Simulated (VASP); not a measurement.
# Al2Si: single point with PBE

Crystal: Al2Si.

```
Al Si
1.0
     0.00000    3.04183    3.04183
     3.04183    0.00000    3.04183
     3.04183    3.04183    0.00000
Al Si
2 1
Direct
  0.25000 0.25000 0.25000
  0.50000 0.50000 0.50000
  0.75000 0.75000 0.75000
```

The cell was generated, and may not be a known phase.

```
Program                : VASP 6.6.1
Task                   : single point
Functional             : PBE
Potentials or basis    : VASP PAW PBE potentials, release 64 (Al, Si)
Cutoff                 : 500 eV
k mesh                 : 6 × 6 × 6
Occupations            : gaussian, width 0.1 eV
Spin                   : no spin polarisation
Dipole correction      : no
Further INCAR settings : ALGO = Normal; EDIFF = 1e-06; NBANDS = 12
```

| Item | Value |
| --- | --- |
| Pressure | 0.9 GPa |
| Band gap on the k mesh | zero (bands 5 and 6 overlap by 0.70 eV) |

Levels at points of the mesh, in eV from the Fermi level:
```
           k point  band 3  band 4  band 5  band 6  band 7  band 8
(0.00, 0.00, 0.00)   -1.14   -1.14   -0.85    0.38    0.38    0.38
(0.50, 0.00, 0.00)   -1.93   -1.93   -1.09   -0.12   -0.12    2.09
(0.50, 0.50, 0.00)   -4.19   -3.83   -3.83   -0.62    5.33    5.33
```

It took 11 s on 1 thread of Intel Xeon 8481C, with other jobs on the host, peak memory 0.17 GiB.
